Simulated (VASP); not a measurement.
Set up this calculation in VASP 6.6.1, as the native input.

```yaml
Task: single point
Functional: PBE
Dispersion: D3(BJ)
Potentials_or_basis: VASP PAW PBE potentials, release 64 (Zr_sv, S)
Cutoff: 400 eV
k_mesh: 9 × 9 × 1
Occupations: gaussian, width 0.02 eV
Spin: no spin polarisation
Dipole_correction: yes
Further_INCAR_settings: ALGO = Normal; EDIFF = 1e-06; NBANDS = 19; NELMDL = -8
```

The structure of ZrS2 lies in POSCAR:

```
ZrS2
1.0
    3.7100000000      0.0000000000      0.0000000000
   -1.8550000000      3.2129542480      0.0000000000
    0.0000000000      0.0000000000     32.0000000000
Zr S
1 2
Direct
    0.0000000000      0.0000000000      0.5000000000
    0.3333333333      0.6666666667      0.5436093750
    0.6666666667      0.3333333333      0.4563906250
```

The input as run:

INCAR

```
ALGO = Normal
DIPOL = 0.5 0.5 0.500
EDIFF = 1E-6
ENCUT = 400
GGA = PE
GGA_COMPAT = False
IDIPOL = 3
ISIF = 2
ISMEAR = 0
IVDW = 12
LASPH = True
LCHARG = False
LDIPOL = True
LREAL = False
LWAVE = False
NBANDS = 19
NELM = 120
NELMDL = -8
PREC = Accurate
SIGMA = 0.02
```

KPOINTS

```
k-points
0
Gamma
  9 9 1
```

Potentials or basis: VASP PAW PBE potentials, release 64 (Zr_sv, S).

Launch:

```console
$ cat potpaw_PBE.64/Zr_sv/POTCAR potpaw_PBE.64/S/POTCAR > POTCAR
$ mpirun -np 1 vasp_std > vasp.out
```

It gave:

```yaml
Largest_force: 0.383 eV/Å
Band_gap_on_the_k_mesh: 1.41 eV (least direct gap 1.71 eV)
Dispersion_energy_per_atom: -0.240 eV
```

Wall time 2.1 min on 1 thread of Intel(R) Xeon(R) Platinum 8488C (Sapphire Rapids), on a shared host, peak memory 0.36 GiB.
